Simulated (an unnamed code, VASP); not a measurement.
**Zr2F3: VASP beside the unnamed code**

```
Zr F
1.0
     2.78166    1.60599    2.24629
    -2.78166    1.60599    2.24629
     0.00000   -3.21199    2.24629
Zr F
2 3
Direct
  0.26000 0.26000 0.26000
  0.74000 0.74000 0.74000
  0.00000 0.25000 0.75000
  0.75000 0.00000 0.25000
  0.25000 0.75000 0.00000
```

Change from the starting cell: species swapped into the Ni3Se2 type (R32, No. 155).

Alike in both runs: task relaxation of cell and atoms; functional PBE; k mesh 6 × 6 × 6; occupations gaussian, width 0.1 eV; no spin polarisation.

|  | VASP | unnamed code |
| --- | --- | --- |
| version | VASP 6.6.1 | unnamed code |
| potentials or method | VASP PAW PBE potentials, release 64 (Zr_sv, F), cutoff 600 eV | scalar-relativistic, plane waves, PAW |
| valence electrons in the cell | 45 | 45 |

```tsv
	VASP	unnamed code	unnamed code less VASP
gap on the k mesh at the Fermi level, each at its own relaxed structure (eV)	none	none	-
relaxed volume (Å³/atom)	13.96	13.94	-0.024
relaxed length of the cell vector where the two differ most in proportion (Å)	4.118	4.115	-0.0024
```

A gap of «none» marks a metal or a gap that the smearing closes.

Noted on VASP's run: the volume moved by over 15 %.

Time and hardware:

|  | VASP | unnamed code |
| --- | --- | --- |
| wall time | not given | 88 s |
| run on | 1 core | 1 thread |
| processor | AMD EPYC 7R13 | Intel Xeon at 2.5 GHz (Skylake/Cascade Lake) |
| launch command | `mpirun -np 1 vasp_std > vasp.out` | `dft run input.yaml --threads 1 --pin off --max-ram 2560MiB --backend cpu --events-out ev --progress --plain --runs-dir out` |

Each time is that of a single run on a host shared with other jobs, which can slow it. The unnamed code's time covers its whole relaxation, of 9 steps. The unnamed code was a development build.
